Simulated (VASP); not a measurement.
Crystal: ZnH6.

```
Zn H
1.0
     3.88329    0.00000    0.00000
     0.00000    3.88329    0.00000
     0.00000    0.00000    3.88329
Zn H
1 6
Direct
  0.00000 0.00000 0.00000
  0.20430 0.50000 0.50000
  0.50000 0.20430 0.50000
  0.79570 0.50000 0.50000
  0.50000 0.79570 0.50000
  0.50000 0.50000 0.20430
  0.50000 0.50000 0.79570
```

```yaml
Program: VASP 6.6.1
Task: relaxation of cell and atoms
Functional: PBE
Potentials_or_basis: VASP PAW PBE potentials, release 64 (Zn, H)
Cutoff: 500 eV
k_mesh: 4 × 4 × 4
Occupations: gaussian, width 0.1 eV
Spin: no spin polarisation
```

At the start: pressure -11.9 GPa; volume 8.37 Å³/atom.

Question: How do energy, volume and symmetry change on relaxing?

Answer: Over 30 steps the energy falls by 926.2 meV/atom and the volume is 14.67 Å³/atom (+75.3 %); space group Pm-3m (No. 221, to 0.05 Å).

The path:
```tsv
step	energy change (eV)	largest force (eV/Å)	pressure (GPa)	volume (Å³)
1	0.0000	1.2074	-11.86	58.56
2	-0.9109	1.7708	-11.67	53.47
3	-3.4327	1.7815	2.16	40.62
4	56.8025	160.2445	470.07	21.43
5	-2.5669	2.1357	-1.24	40.30
6	-2.2252	1.8830	55.49	29.88
7	-3.0018	1.7974	7.55	36.65
8	-3.0221	0.4154	28.51	32.54
9	-3.1396	1.1363	17.07	34.31
10	-2.9670	3.6718	44.11	34.83
11	-3.3447	1.0002	23.05	34.45
12	-3.4699	0.4534	26.84	34.54
13	-3.4860	0.4797	30.26	34.62
14	-3.4935	0.0917	28.87	34.59
15	-4.1891	1.4808	27.30	40.34
16	-3.2326	10.0564	31.91	50.03
17	-4.2193	3.0835	28.45	42.43
18	-4.5230	2.7280	24.54	44.50
19	-5.2393	1.8033	15.27	51.09
20	-6.0697	0.2343	5.36	66.18
21	-6.3431	1.5680	-1.99	104.71
22	-6.3956	1.1122	-0.82	92.31
23	-6.3954	0.9997	-0.45	89.66
24	-6.4656	0.3677	0.02	95.44
25	-6.4799	0.0761	0.34	99.11
26	-6.4800	0.1348	0.36	99.58
27	-6.4800	0.1093	0.36	99.38
28	-6.4816	0.0687	0.21	100.46
29	-6.4824	0.0422	0.15	101.19
30	-6.4832	0.0098	0.03	102.67
```

Final structure:
```
Zn H
1.0
     4.68260    0.00000    0.00000
     0.00000    4.68260    0.00000
     0.00000    0.00000    4.68260
Zn H
1 6
Direct
  0.00000 0.00000 0.00000
  0.08013 0.50000 0.50000
  0.50000 0.08013 0.50000
  0.91987 0.50000 0.50000
  0.50000 0.91987 0.50000
  0.50000 0.50000 0.08013
  0.50000 0.50000 0.91987
```

Caveat: the volume moved by over 15 % at a fixed basis, so the end points are rough.

Cost: the PBE cell relaxation behind this (7 atoms in its input) took 6.6 min of wall time on one MPI rank of Intel Xeon 8259CL. Launch command: `mpirun -np 1 vasp_std > vasp.out`. The host was shared with other jobs.
